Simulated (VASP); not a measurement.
# NaF (I4/mmm) in VASP: single point with HSE06

Aim: the single point of NaF with HSE06.

All numbers are computed with VASP 6.6.1; they aren't measurements. Logs are shortened: lines on timing, memory, paths and dates and some standing lists are left out, and cuts for length are marked.

### Step 1. The cell of the first run

The structure is tetragonal, space group I4/mmm (No. 139). The conventional cell has a = 3.249 Å, b = 3.249 Å, c = 4.641 Å, α = 90.00°, β = 90.00°, γ = 90.00°. Within 3.0 Å of Na (site symmetry 4/mmm) lie 6 F at 2.30 to 2.32 Å. Within 3.0 Å of F (site symmetry 4/mmm) lie 6 Na at 2.30 to 2.32 Å.

### Step 2. Single point, HSE06 (uniaxial x strain +1.0%)

The input, POSCAR:

```
NaF
1.0
    0.0000000000      2.2972417931      2.2972417931
    2.3206736594      0.0000000000      2.2972417931
    2.3206736594      2.2972417931      0.0000000000
Na F
1 1
Direct
    0.0000000000      0.0000000000      0.0000000000
    0.5000000000      0.5000000000      0.5000000000
```

The input, INCAR.step1:

```
PREC     = Accurate       # precision mode
ENCUT    = 520            # plane-wave cutoff, eV
EDIFF    = 1E-5           # SCF threshold, eV
ISMEAR   = 0              # smearing method
SIGMA    = 0.01           # smearing width, eV
LREAL    = False          # projectors in reciprocal space
LASPH    = True           # aspherical terms in the spheres
NELM     = 60             # most SCF steps
ALGO     = Normal         # electronic algorithm
ISIF     = 2              # what is computed and relaxed
LWAVE    = True           # write WAVECAR
LCHARG   = False          # write CHGCAR
NBANDS   = 14             # bands
GGA      = PE             # functional
```

The input, INCAR.step2:

```
PREC     = Accurate       # precision mode
ENCUT    = 520            # plane-wave cutoff, eV
EDIFF    = 1E-6           # SCF threshold, eV
ISMEAR   = 0              # smearing method
SIGMA    = 0.01           # smearing width, eV
LREAL    = False          # projectors in reciprocal space
LASPH    = True           # aspherical terms in the spheres
NELM     = 60             # most SCF steps
ALGO     = Normal         # electronic algorithm
ISIF     = 2              # what is computed and relaxed
LWAVE    = False          # write WAVECAR
LCHARG   = False          # write CHGCAR
GGA      = PE             # functional
LHFCALC  = True           # exact exchange
HFSCREEN = 0.2079         # screening, 1/A
PRECFOCK = Normal       
NBANDS   = 14             # bands
ISTART   = 1
```

The input, KPOINTS:

```
regular mesh
0
Gamma
  6 6 6
```

Potentials or basis: VASP PAW PBE potentials, release 64 (Na_pv, F).

Run with:

```console
$ cat potpaw_PBE.64/Na_pv/POTCAR potpaw_PBE.64/F/POTCAR > POTCAR
$ cp INCAR.step1 INCAR
$ mpirun -np 1 vasp_std > vasp.out
$ cp INCAR.step2 INCAR
$ mpirun -np 1 vasp_std > vasp.out
```

OUTCAR:

```text
PREC = Accurate
   ENCUT = 520
   EDIFF = 1E-6
   ISMEAR = 0
   LREAL = False
   LASPH = True
   NELM = 60
   ISIF = 2
   GGA = PE
   LHFCALC = True
   HFSCREEN = 0.2079
   PRECFOCK = Normal
   ISTART = 1

 ion  position               nearest neighbor table
   1  0.000  0.000  0.000-   2 2.30   2 2.30   2 2.30   2 2.30   2 2.32   2 2.32
   2  0.500  0.500  0.500-   1 2.30   1 2.30   1 2.30   1 2.30   1 2.32   1 2.32

  LATTYP: Found a body centered tetragonal cell.
 ALAT       =     3.2487904999
 C/A-ratio  =     1.4286385407

  Lattice vectors:

 A1 = (   2.3206736594,   0.0000000000,   2.2972417931)
 A2 = (   2.3206736594,   0.0000000000,  -2.2972417931)
 A3 = (  -2.3206736594,   2.2972417931,   0.0000000000)

Analysis of symmetry for initial positions (statically):
=====================================================================
 Subroutine PRICEL returns:
 Original cell was already a primitive cell.

 Routine SETGRP: Setting up the symmetry group for a
 body centered tetragonal supercell.

 Subroutine GETGRP returns: Found 16 space group operations
 (whereof 16 operations were pure point group operations)
 out of a pool of 16 trial point group operations.

The static configuration has the point symmetry D_4h.

Analysis of symmetry for dynamics (positions and initial velocities):
=====================================================================
 Subroutine PRICEL returns:
 Original cell was already a primitive cell.

 Routine SETGRP: Setting up the symmetry group for a
 body centered tetragonal supercell.

 Subroutine GETGRP returns: Found 16 space group operations
 (whereof 16 operations were pure point group operations)
 out of a pool of 16 trial point group operations.

The dynamic configuration has the point symmetry D_4h.

 Subroutine INISYM returns: Found 16 space group operations
 (whereof 16 operations are pure point group operations),
 and found     1 'primitive' translations

----------------------------------------------------------------------------------------

                                     Primitive cell

  volume of cell :      24.4939

  direct lattice vectors                    reciprocal lattice vectors
     0.000000000  2.297241793  2.297241793    -0.215454680  0.217652317  0.217652317
     2.320673659  0.000000000  2.297241793     0.215454680 -0.217652317  0.217652317
     2.320673659  2.297241793  0.000000000     0.215454680  0.217652317 -0.217652317

  length of vectors
     3.248790500  3.265401367  3.265401367     0.375720350  0.375720350  0.375720350

  position of ions in fractional coordinates (direct lattice)
     0.000000000  0.000000000  0.000000000
     0.500000000  0.500000000  0.500000000

  ion indices of the primitive-cell ions
   primitive index   ion index
                 1           1
                 2           2

----------------------------------------------------------------------------------------

 KPOINTS: regular mesh

Automatic generation of k-mesh.
 Grid dimensions read from file:
 generate k-points for:    6    6    6

 Generating k-lattice:

  Cartesian coordinates                     Fractional coordinates (reciprocal lattice)
    -0.035909113  0.036275386  0.036275386     0.166666667  0.000000000  0.000000000
     0.035909113 -0.036275386  0.036275386     0.000000000  0.166666667  0.000000000
     0.035909113  0.036275386 -0.036275386     0.000000000  0.000000000  0.166666667

  Length of vectors
     0.062620058  0.062620058  0.062620058

  Shift w.r.t. Gamma in fractional coordinates (k-lattice)
     0.000000000  0.000000000  0.000000000

 Subroutine IBZKPT returns following result:
 ===========================================

 Found     30 irreducible k-points:

 Following reciprocal coordinates:
            Coordinates               Weight
  0.000000  0.000000  0.000000      1.000000
  0.166667  0.000000  0.000000      8.000000
  0.333333  0.000000  0.000000      8.000000
  0.500000  0.000000  0.000000      4.000000
  0.166667  0.166667  0.000000      4.000000
  0.333333  0.166667 -0.000000     16.000000
[... 16 lines left out ...]
 -0.333333  0.500000  0.166667      4.000000
  0.333333 -0.333333  0.166667      8.000000
 [... further k-points ...]
   k-points           NKPTS =     30   k-points in BZ     NKDIM =    216   number of bands    NBANDS=     14
   number of dos      NEDOS =    301   number of ions     NIONS =      2
   total plane-waves  NPLWV =  13824
   dimension x,y,z NGX =    24 NGY =   24 NGZ =   24
   dimension x,y,z NGXF=    48 NGYF=   48 NGZF=   48
   ions per type =               1   1
   NGX,Y,Z   is equivalent  to a cutoff of  12.28, 12.22, 12.22 a.u.
   NGXF,Y,Z  is equivalent  to a cutoff of  24.56, 24.44, 24.44 a.u.
 SYSTEM =  unknown system
   PREC   = accura    normal or accurate (medium, high low for compatibility)
   ISTART =      1    job   : 0-new  1-cont  2-samecut
   ICHARG =      0    charge: 1-file 2-atom 10-const
   ISPIN  =      1    spin polarized calculation?
   LNONCOLLINEAR =      F non collinear calculations
   LSORBIT =      F    spin-orbit coupling
   LASPH  =      T    aspherical Exc in radial PAW
   ENCUT  =  520.0 eV  38.22 Ry    6.18 a.u.   6.04  6.07  6.07*2*pi/ulx,y,z
   NELM   =     60;   NELMIN=  2; NELMDL=  0     # of ELM steps
   EDIFF  = 0.1E-05   stopping-criterion for ELM
   LREAL  =      F    real-space projection
   EDIFFG = 0.1E-04   stopping-criterion for IOM
   NSW    =      0    number of steps for IOM
   IBRION =     -1    ionic relax: 0-MD 1-quasi-New 2-CG
   NFREE  =      0    steps in history (QN), initial steepest desc. (CG)
   ISIF   =      2    stress and relaxation
   ISYM   =      3    0-nonsym 1-usesym 2-fastsym
   POTIM  = 0.5000    time-step for ionic-motion
   TEBEG  =    0.0;   TEEND  =   0.0 temperature during run
   PSTRESS=    0.0 pullay stress
   NELECT =      14.0000    total number of electrons
   NUPDOWN=      -1.0000    fix difference up-down
   EMIN   =  10.00;   EMAX   =-10.00  energy-range for DOS
   EFERMI =   0.00;   METHOD = LEGACY
   ISMEAR =     0;   SIGMA  =   0.01  broadening in eV -4-tet -1-fermi 0-gaus
   EFERMI_NEDOS =   21; number of points for ismear=-14 and -15
   IALGO  =     38    algorithm
   IMIX   =      1    mixing-type and parameters
     AMIX     =   0.40;   BMIX     =  1.00
     AMIX_MAG =   1.60;   BMIX_MAG =  1.00
  volume/ion in A,a.u.               =      12.25        82.65
  Fermi-wavevector in a.u.,A,eV,Ry     =   1.358621  2.567422 25.114331  1.845851
  Thomas-Fermi vector in A             =   2.485439
   LORBIT       =      0    0 simple, 1 ext, 2 COOP (PROOUT), +10 PAW based schemes
   GGA     = PE    functional components
   LHFCALC =     T    Hartree Fock is set to
   PRECFOCK=normal    Normal, Fast or Accurate (Low or Medium for compatibility)
   ENCUT4O =  -1.0   cutoff for four orbital integrals eV
   NKREDX  =     1    reduce k-point grid by
   NKREDY  =     1    reduce k-point grid by
   NKREDZ  =     1    reduce k-point grid by
   AEXX    =    0.2500 exact exchange contribution
   HFSCREEN=    0.2079 screening length (either q_TF or 0.3 A-1)
   HFSCREENC=   0.2079 screening length for correlation (either q_TF or 0.3 A-1)
   ENCUTFOCK=  -1.0 apply spherical cutoff to Coloumb kernel
   IVDW    =     0    specifies the selected vdW correction
   LEPSILON=     F    determine dielectric tensor
   LRPA    =     F    only Hartree local field effects (RPA)
 non-spin polarized calculation
 Gauss-broadening in eV      SIGMA  =   0.01
  energy-cutoff  :      520.00
  volume of cell :       24.49
 maximum number of plane-waves:       674
  NGX = 20; NGY = 20; NGZ = 20

 number of electron      13.9999987 magnetization

 Free energy of the ion-electron system (eV)
  ---------------------------------------------------
  ext. energy  EPLUGINS =         0.00000000
  ---------------------------------------------------
  free energy    TOTEN  =       -10.31034136 eV

  energy without entropy =      -10.31034136  energy(sigma->0) =      -10.31034136

 E-fermi :  -3.6451     XC(G=0):  -7.5660

 val. band max:       -3.6991414093   @ k =   0.0000   0.0000   0.0000
 cond. band min:       4.8409907994   @ k =   0.0000   0.0000   0.0000
 fundamental gap:      8.5401322087
 Fermi energy:        -3.6451262866

 k-point     1 :       0.0000    0.0000    0.0000
  band No.  band energies     occupation
      1     -24.4581      2.00000
      2     -24.0236      2.00000
      3     -24.0211      2.00000
      4     -24.0211      2.00000
      5      -3.7017      2.00000
      6      -3.7017      2.00000
      7      -3.6991      2.00000
      8       4.8410      0.00000
      9      17.7307      0.00000
     10      17.7990      0.00000
     11      17.7990      0.00000
     12      20.4218      0.00000
     13      22.9275      0.00000
     14      23.2331      0.00000

 k-point     2 :       0.1667    0.0000    0.0000
  band No.  band energies     occupation
      1     -24.6911      2.00000
      2     -24.0259      2.00000
      3     -24.0235      2.00000
      4     -23.7495      2.00000
      5      -4.1883      2.00000
      6      -3.7716      2.00000
      7      -3.7709      2.00000
      8       5.7864      0.00000
      9      15.2056      0.00000
     10      18.1791      0.00000
     11      18.2431      0.00000
     12      22.0914      0.00000
     13      22.3484      0.00000
     14      23.1230      0.00000
[... 343 lines left out ...]
      1     -24.5583      2.00000
      2     -24.1386      2.00000
      3     -24.0971      2.00000
      4     -23.6763      2.00000
      5      -4.8371      2.00000
      6      -4.3913      2.00000
      7      -4.2788      2.00000
      8      11.8343      0.00000
      9      11.9898      0.00000
     10      13.4814      0.00000
     11      16.7536      0.00000
     12      20.4800      0.00000
     13      25.2890      0.00000
     14      25.3386      0.00000

 k-point    24 :       0.3333   -0.3333    0.1667
  band No.  band energies     occupation
      1     -24.7367      2.00000
      2     -24.0967      2.00000
      3     -24.0727      2.00000
      4     -23.5389      2.00000
      5      -4.8901      2.00000
      6      -4.4746      2.00000
      7      -4.1394      2.00000
      8      11.0918      0.00000
      9      11.6664      0.00000
     10      15.0622      0.00000
     11      16.9825      0.00000
     12      21.5567      0.00000
     13      22.3110      0.00000
     14      27.2970      0.00000

 [... further k-points ...]

------------------------ aborting loop because EDIFF is reached ----------------------------------------

  FORCE on cell =-STRESS in cart. coord.  units (eV):
  Direction    XX          YY          ZZ          XY          YZ          ZX
  --------------------------------------------------------------------------------------
  -------------------------------------------------------------------------------------
  Total        0.0733312      0.2103913      0.2103913      0.0000000      0.0000000      0.0000000
  in kB        4.7966956     13.7619789     13.7619789      0.0000000      0.0000000      0.0000000
  external PRESSURE =      10.7735511 kB  Pullay stress =       0.0000000 kB

 VOLUME and BASIS-vectors are now :
 -----------------------------------------------------------------------------
  energy-cutoff  :      520.00
  volume of cell :       24.49
      direct lattice vectors                 reciprocal lattice vectors
     0.000000000  2.297241793  2.297241793    -0.215454680  0.217652317  0.217652317
     2.320673659  0.000000000  2.297241793     0.215454680 -0.217652317  0.217652317
     2.320673659  2.297241793  0.000000000     0.215454680  0.217652317 -0.217652317

 POSITION                                       TOTAL-FORCE (eV/Angst)
 -----------------------------------------------------------------------------------
      0.00000      0.00000      0.00000         0.000000      0.000000      0.000000
      2.32067      2.29724      2.29724        -0.000000      0.000000      0.000000
 -----------------------------------------------------------------------------------
    total drift:                                0.000001     -0.000000     -0.000000

  FREE ENERGIE OF THE ION-ELECTRON SYSTEM (eV)
  ---------------------------------------------------
  free  energy   TOTEN  =       -10.3103413650 eV

  energy  without entropy=      -10.3103413650  energy(sigma->0) =      -10.31034136
```

Run time: 16 min. Hardware: 1 thread of Intel Xeon Platinum 8488C (Sapphire Rapids), shared host; peak memory 0.24 GiB.

Results:

```yaml
Free_energy: -10.3103 eV
Pressure: 1.1 GPa
Band_gap_on_the_k_mesh: 8.54 eV
```

Caveat: the cell differs from its parent crystal (uniaxial x strain +1.0%); the PAW data sets were made with another functional, which shifts forces and pressure a little.
